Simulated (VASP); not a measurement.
Set up this calculation in VASP 6.6.1, as the native input.

| Quantity | Value |
| --- | --- |
| Task | single point |
| Functional | PBEsol |
| Potentials or basis | VASP PAW PBE potentials, release 64 (Al, Ni) |
| Cutoff | 520 eV |
| k mesh | 14 × 14 × 14 |
| Occupations | gaussian, width 0.15 eV |
| Spin | no spin polarisation |
| Dipole correction | no |
| Further INCAR settings | ALGO = Fast; EDIFF = 1e-06; NBANDS = 24 |

The structure of AlNi3 lies in POSCAR:

```
AlNi3
1.0
   -0.3262897018      2.6150237162      2.6150237162
    2.6150237162     -0.3262897018      2.6150237162
    2.6150237162      2.6150237162     -0.3262897018
Al Ni
1 3
Direct
    0.5000000000      0.5000000000      0.5000000000
    0.2500000000      0.2500000000      0.2500000000
    0.0000000000      0.0000000000      0.0000000000
    0.7500000000      0.7500000000      0.7500000000
```

The input as run:

INCAR

```
SYSTEM = AlNi3
PREC = Accurate
ENCUT = 520
EDIFF = 1E-6
ISMEAR = 0
SIGMA = 0.15
LREAL = .FALSE.
LASPH = .TRUE.
NELM = 80
ALGO = Fast
ISIF = 2
LWAVE = .FALSE.
LCHARG = .TRUE.
GGA = PS
LELF = .TRUE.
LVHAR = .TRUE.
NBANDS = 24
```

KPOINTS

```
regular mesh
0
G
  14 14 14
  0 0 0
```

Potentials or basis: VASP PAW PBE potentials, release 64 (Al, Ni).

Command:

```console
$ cat potpaw_PBE.64/Al/POTCAR potpaw_PBE.64/Ni/POTCAR > POTCAR
$ mpirun -np 1 vasp_std > vasp.out
```

Results of the run:

- Pressure: 17.1 GPa
- Largest force: 0.358 eV/Å
- Band gap on the k mesh: zero (an odd number of electrons rules out a gap without spin polarisation)

Caveat: the cell stands under pressure; the PAW data sets were made with another functional, which shifts forces and pressure a little.

Run time: 2.2 min on 1 thread of Intel(R) Xeon(R) 6975P-C (Granite Rapids), on a shared host, peak memory 0.35 GiB.
